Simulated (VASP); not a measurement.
# Mo in VASP: a series of runs

Mo is run at these levels: PBE; tasks: single point.

Everything below comes from runs of VASP 6.6.1. Logs are shortened: lines on timing, memory, paths and dates and some standing lists are left out, and cuts for length are marked.

**1. The cell of the first run**

It takes space group I4/mmm (No. 139, tetragonal). The conventional cell has a = 3.144 Å, b = 3.144 Å, c = 3.192 Å, α = 90.00°, β = 90.00°, γ = 90.00°. Mo (site symmetry 4/mmm) has 14 Mo at 2.74 to 3.19 Å within 3.6 Å.

**2. Single point, PBE (z stretched by +1 % at fixed volume)**

The input, INCAR:

```
ALGO = Normal
EDIFF = 1E-6
ENCUT = 520
GGA = PE
ISIF = 2
ISMEAR = -1
LASPH = T
LCHARG = T
LELF = T
LREAL = F
LVHAR = T
LWAVE = F
NBANDS = 13
NELM = 80
PREC = Accurate
SIGMA = 0.03
```

The input, KPOINTS:

```
k-points
0
Gamma
  16 16 16
```

The input, POSCAR:

```
Mo
1.0
   -1.5721757002      1.5721757002      1.5958171944
    1.5721757002     -1.5721757002      1.5958171944
    1.5721757002      1.5721757002     -1.5958171944
Mo
1
Direct
    0.0000000000      0.0000000000      0.0000000000
```

Potentials or basis: VASP PAW PBE potentials, release 64 (Mo_sv).

On the command line:

```
> cat potpaw_PBE.64/Mo_sv/POTCAR > POTCAR
> mpirun -np 1 vasp_std > vasp.out
```

OUTCAR:

```text
EDIFF = 1E-6
   ENCUT = 520
   GGA = PE
   ISIF = 2
   ISMEAR = -1
   LASPH = T
   LREAL = F
   NELM = 80
   PREC = Accurate

 ion  position               nearest neighbor table
   1  0.000  0.000  0.000-

  LATTYP: Found a body centered tetragonal cell.
 ALAT       =     3.1443514004
 C/A-ratio  =     1.0150374377

  Lattice vectors:

 A1 = (  -1.5721757002,   1.5721757002,   1.5958171944)
 A2 = (   1.5721757002,  -1.5721757002,   1.5958171944)
 A3 = (   1.5721757002,   1.5721757002,  -1.5958171944)

Analysis of symmetry for initial positions (statically):
=====================================================================
 Subroutine PRICEL returns:
 Original cell was already a primitive cell.

 Routine SETGRP: Setting up the symmetry group for a
 body centered tetragonal supercell.

 Subroutine GETGRP returns: Found 16 space group operations
 (whereof 16 operations were pure point group operations)
 out of a pool of 16 trial point group operations.

The static configuration has the point symmetry D_4h.

Analysis of symmetry for dynamics (positions and initial velocities):
=====================================================================
 Subroutine PRICEL returns:
 Original cell was already a primitive cell.

 Routine SETGRP: Setting up the symmetry group for a
 body centered tetragonal supercell.

 Subroutine GETGRP returns: Found 16 space group operations
 (whereof 16 operations were pure point group operations)
 out of a pool of 16 trial point group operations.

The dynamic configuration has the point symmetry D_4h.

 Subroutine INISYM returns: Found 16 space group operations
 (whereof 16 operations are pure point group operations),
 and found     1 'primitive' translations

----------------------------------------------------------------------------------------

                                     Primitive cell

  volume of cell :      15.7778

  direct lattice vectors                    reciprocal lattice vectors
    -1.572175700  1.572175700  1.595817194     0.000000000  0.318030612  0.313319096
     1.572175700 -1.572175700  1.595817194     0.318030612  0.000000000  0.313319096
     1.572175700  1.572175700 -1.595817194     0.318030612  0.318030612  0.000000000

  length of vectors
     2.736805690  2.736805690  2.736805690     0.446444090  0.446444090  0.449763205

  position of ions in fractional coordinates (direct lattice)
     0.000000000  0.000000000  0.000000000

[... 76 lines left out ...]
   LREAL  =      F    real-space projection
   EDIFFG = 0.1E-04   stopping-criterion for IOM
   NSW    =      0    number of steps for IOM
   IBRION =     -1    ionic relax: 0-MD 1-quasi-New 2-CG
   NFREE  =      0    steps in history (QN), initial steepest desc. (CG)
   ISIF   =      2    stress and relaxation
   ISYM   =      2    0-nonsym 1-usesym 2-fastsym
   POTIM  = 0.5000    time-step for ionic-motion
   TEBEG  =    0.0;   TEEND  =   0.0 temperature during run
   PSTRESS=    0.0 pullay stress
   NELECT =      14.0000    total number of electrons
   NUPDOWN=      -1.0000    fix difference up-down
   EMIN   =  10.00;   EMAX   =-10.00  energy-range for DOS
   EFERMI =   0.00;   METHOD = LEGACY
   ISMEAR =    -1;   SIGMA  =   0.03  broadening in eV -4-tet -1-fermi 0-gaus
   EFERMI_NEDOS =   21; number of points for ismear=-14 and -15
   IALGO  =     38    algorithm
   IMIX   =      4    mixing-type and parameters
     AMIX     =   0.40;   BMIX     =  1.00
     AMIX_MAG =   1.60;   BMIX_MAG =  1.00
  volume/ion in A,a.u.               =      15.78       106.47
  Fermi-wavevector in a.u.,A,eV,Ry     =   1.573146  2.972815 33.671547  2.474789
  Thomas-Fermi vector in A             =   2.674474
   LORBIT       =      0    0 simple, 1 ext, 2 COOP (PROOUT), +10 PAW based schemes
   GGA     = PE    functional components
   LHFCALC =     F    Hartree Fock is set to
   AEXX    =    0.0000 exact exchange contribution
   IVDW    =     0    specifies the selected vdW correction
   LEPSILON=     F    determine dielectric tensor
   LRPA    =     F    only Hartree local field effects (RPA)
 non-spin polarized calculation
  energy-cutoff  :      520.00
  volume of cell :       15.78
 maximum number of plane-waves:       436
   NGX = 11   NGY = 11   NGZ = 11

 number of electron      14.0000003 magnetization

 Free energy of the ion-electron system (eV)
  ---------------------------------------------------
  ext. energy  EPLUGINS =         0.00000000
  ---------------------------------------------------
  free energy    TOTEN  =       -10.93839363 eV

  energy without entropy =      -10.93707096  energy(sigma->0) =      -10.93773229

 E-fermi :  12.4458     XC(G=0): -13.3369

 val. band max:       12.4343283797   @ k =  -0.0625   0.1875   0.0625
 cond. band min:      12.4524341668   @ k =  -0.1875   0.1875   0.0000
 fundamental gap:      0.0181057871
 Fermi energy:        12.4457583943

 k-point     1 :       0.0000    0.0000    0.0000
  band No.  band energies     occupation
      1     -48.8281      2.00000
      2     -22.1188      2.00000
      3     -22.1144      2.00000
      4     -22.1144      2.00000
      5       5.2395      2.00000
      6      11.0489      2.00000
      7      11.0489      2.00000
      8      11.2159      2.00000
      9      13.9828      0.00000
     10      14.1987      0.00000
     11      27.0752      0.00000
     12      27.3595      0.00000
     13      27.3595      0.00000
[... 354 lines left out ...]
  band No.  band energies     occupation
      1     -48.8184      2.00000
      2     -22.1697      2.00000
      3     -22.1363      2.00000
      4     -22.1152      2.00000
      5       5.4126      2.00000
      6      10.9488      2.00000
      7      11.1946      2.00000
      8      11.2105      2.00000
      9      13.9911      0.00000
     10      14.0566      0.00000
     11      27.3692      0.00000
     12      27.4872      0.00000
     13      27.6905      0.00000

 [... further k-points ...]
[... 5 lines left out ...]
  --------------------------------------------------------------------------------------
  -------------------------------------------------------------------------------------
  Total        0.2187838      0.2187838     -0.2733702      0.0000000      0.0000000      0.0000000
  in kB       22.2167465     22.2167465    -27.7598046      0.0000000      0.0000000      0.0000000
  external PRESSURE =       5.5578961 kB  Pullay stress =       0.0000000 kB

 VOLUME and BASIS-vectors are now :
 -----------------------------------------------------------------------------
  energy-cutoff  :      520.00
  volume of cell :       15.78
      direct lattice vectors                 reciprocal lattice vectors
    -1.572175700  1.572175700  1.595817194     0.000000000  0.318030612  0.313319096
     1.572175700 -1.572175700  1.595817194     0.318030612  0.000000000  0.313319096
     1.572175700  1.572175700 -1.595817194     0.318030612  0.318030612  0.000000000

 POSITION                                       TOTAL-FORCE (eV/Angst)
 -----------------------------------------------------------------------------------
      0.00000      0.00000      0.00000        -0.000000      0.000000      0.000000
 -----------------------------------------------------------------------------------
    total drift:                                0.000000     -0.000000      0.000000

  FREE ENERGIE OF THE ION-ELECTRON SYSTEM (eV)
  ---------------------------------------------------
  free  energy   TOTEN  =       -10.9383936289 eV

  energy  without entropy=      -10.9370709596  energy(sigma->0) =      -10.93773229
```

stdout:

```text
POSCAR found type information on POSCAR Mo
 POSCAR found :  1 types and       1 ions
 scaLAPACK will be used
 LDA part: xc-table for (Slater+PW92), standard interpolation
 POSCAR, INCAR and KPOINTS ok, starting setup
 FFT: planning ... GRIDC
 FFT: planning ... GRID_SOFT
 FFT: planning ... GRID
 WAVECAR not read
 entering main loop
```

It took 96 s on 1 thread of Intel Xeon 8259CL, shared host; peak memory 0.18 GiB.

Results:

* Free energy: -10.9384 eV
* Pressure: 0.6 GPa
* Band gap on the k mesh: zero (bands 7 and 8 overlap by 5.14 eV)

**3. Single point, PBE (xy shear strain of -3 %)**

The input, INCAR:

```
SYSTEM = Mo
PREC = Accurate
ENCUT = 520
EDIFF = 1E-6
ISMEAR = -1
SIGMA = 0.03
LREAL = .FALSE.
LASPH = .TRUE.
NELM = 80
ALGO = Normal
ISIF = 2
LWAVE = .FALSE.
LCHARG = .FALSE.
GGA = PE
NBANDS = 13
```

The input, KPOINTS:

```
Automatic mesh
0
G
  16 16 16
  0 0 0
```

The input, POSCAR:

```
Mo
1.0
   -1.6037172796      1.6037172796      1.5800170242
    1.6037172796     -1.6037172796      1.5800170242
    1.5563167688      1.5563167688     -1.5800170242
Mo
1
Direct
    0.0000000000      0.0000000000      0.0000000000
```

Potentials or basis: VASP PAW PBE potentials, release 64 (Mo_sv).

On the command line:

```
> cat potpaw_PBE.64/Mo_sv/POTCAR > POTCAR
> mpirun -np 1 vasp_std > vasp.out
```

It took 2.1 min on 1 thread of Intel Xeon 8259CL, shared host; peak memory 0.23 GiB.

Results (log left out):

| Property | Result |
| --- | --- |
| Free energy | -10.9359 eV |
| Pressure | 0.7 GPa |
| Band gap on the k mesh | zero (bands 7 and 8 overlap by 4.88 eV) |

Stress tensor (GPa, compression positive):
```
0.64 3.23 0.00
3.23 0.64 0.00
0.00 0.00 0.78
```

Levels at points of the mesh, in eV from the Fermi level:
```
           k point  band 4  band 5  band 6  band 7  band 8  band 9  band 10  band 11
(0.00, 0.00, 0.00)  -34.52   -7.20   -1.58   -1.37   -1.11    1.65     1.68    14.56
(0.50, 0.00, 0.00)  -34.57   -5.27   -3.36    1.59    1.68    2.29     4.67    11.52
(0.50, 0.50, 0.00)  -34.54   -5.25   -3.44    1.35    1.83    2.49     4.53    11.15
(0.00, 0.00, 0.50)  -34.60   -5.29   -3.28    1.54    1.84    2.09     4.86    11.73
(0.50, 0.50, 0.50)  -35.44   -5.37   -5.36    3.67    3.93    4.20     8.82     8.99
```

Caveat: the cell differs from its parent crystal (xy shear strain of -3 %).
